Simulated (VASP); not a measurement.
Wanted: the native input for a VASP 6.6.1 run.

| Quantity | Value |
| --- | --- |
| Task | single point |
| Functional | HSE06 |
| Potentials or basis | VASP PAW PBE potentials, release 64 (Sr_sv, O) |
| Cutoff | 520 eV |
| k mesh | 6 × 6 × 6 |
| Occupations | gaussian, width 0.01 eV |
| Spin | no spin polarisation |
| Dipole correction | no |
| Grid for exact exchange (PRECFOCK) | Normal |
| Further INCAR settings | ALGO = Normal; EDIFF = 1e-06; NBANDS = 15 |
| Share of exact exchange | 0.25 |
| Screening parameter | 0.2079 1/Å |

The system is SrO.

```
Sr O
1.0
     0.11501    2.59171    2.59171
     2.59171    0.11501    2.59171
     2.59171    2.59171    0.11501
Sr O
1 1
Direct
  0.00000 0.00000 0.00000
  0.50000 0.50000 0.50000
```

This cell differs from its parent crystal: epitaxial 111 strain -4.0%.

The input as run:

POSCAR

```
SrO
1.0
    0.1150148237      2.5917114565      2.5917114565
    2.5917114565      0.1150148237      2.5917114565
    2.5917114565      2.5917114565      0.1150148237
Sr O
1 1
Direct
    0.0000000000      0.0000000000      0.0000000000
    0.5000000000      0.5000000000      0.5000000000
```

INCAR.step1

```
SYSTEM = SrO
  PREC = Accurate
  ENCUT = 520
  EDIFF = 1E-5
  ISMEAR = 0
  SIGMA = 0.01
  LREAL = .False.
  LASPH = .True.
  NELM = 100
  ALGO = Normal
  ISIF = 2
  LWAVE = .True.
  NBANDS = 15
  GGA = PE
```

INCAR.step2

```
SYSTEM = SrO
  PREC = Accurate
  ENCUT = 520
  EDIFF = 1E-6
  ISMEAR = 0
  SIGMA = 0.01
  LREAL = .False.
  LASPH = .True.
  NELM = 100
  ALGO = Normal
  ISIF = 2
  LWAVE = .False.
  LCHARG = .True.
  GGA = PE
  LHFCALC = .True.
  HFSCREEN = 0.2079
  PRECFOCK = Normal
  LELF = .True.
  LVHAR = .True.
  NBANDS = 15
  ISTART = 1
```

KPOINTS

```
regular mesh
0
Gamma
  6 6 6
  0 0 0
```

Potentials or basis: VASP PAW PBE potentials, release 64 (Sr_sv, O).

The run is started by

```bash
$ cat potpaw_PBE.64/Sr_sv/POTCAR potpaw_PBE.64/O/POTCAR > POTCAR
$ cp INCAR.step1 INCAR
$ mpirun -np 1 vasp_std > vasp.out
$ cp INCAR.step2 INCAR
$ mpirun -np 1 vasp_std > vasp.out
```

It gave:

```yaml
Pressure: 5.8 GPa
Band_gap_on_the_k_mesh: 4.63 eV (least direct gap 4.71 eV)
```

Caveat: the cell differs from its parent crystal (epitaxial 111 strain -4.0%); the cell stands under pressure; the PAW data sets were made with another functional, which shifts forces and pressure a little.

Run time: 86 min on 1 thread of Oxide Virtual Turin-like Processor (shared host), peak memory 0.25 GiB.
